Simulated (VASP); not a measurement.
A run of VASP 6.6.1 is set up as follows.

The input INCAR:

```
SYSTEM = PdPt
  PREC = Accurate
  ENCUT = 520
  EDIFF = 1E-6
  ISMEAR = -1
  SIGMA = 0.1
  LREAL = .False.
  LASPH = .True.
  NELM = 60
  ALGO = Normal
  ISIF = 2
  LWAVE = .False.
  LCHARG = .False.
  NBANDS = 39
```

Contents of KPOINTS:

```
regular mesh
0
Gamma
  7 7 3
  0 0 0
```

Contents of POSCAR:

```
PdPt
1.0
    1.3834010000      0.7987070000      4.5603670000
   -1.3834010000      0.7987070000      4.5603670000
    0.0000000000     -5.2847454419     13.7673585198
Pd Pt
3 3
Direct
    0.0000000000      0.0000000000      0.0000000000
    0.0300344709      0.0300344709      0.3113473492
    0.0600689418      0.0600689418      0.6226946983
    0.5150172355      0.5150172355      0.1556736746
    0.5450517064      0.5450517064      0.4670210237
    0.5750861773      0.5750861773      0.7783683729
```

Potentials or basis: VASP PAW LDA potentials, release 64 (Pd, Pt).

Run with:

```bash
$ cat potpaw_LDA.64/Pd/POTCAR potpaw_LDA.64/Pt/POTCAR > POTCAR
$ mpirun -np 1 vasp_std > vasp.out
```

(1) Predict the band gap on the k mesh.

(2) Estimate the largest force.

Answers

(1) zero (bands 30 and 31 overlap by 0.65 eV).

(2) 0.961 eV/Å.

Caveat: spin-orbit coupling is left out, which moves the levels of the heavy elements.

The LDA single point behind this (6 atoms in its input) took 2.6 min of wall time on one MPI rank of Intel Xeon 6975P-C (Granite Rapids). The host was shared with other jobs, which can slow a run.
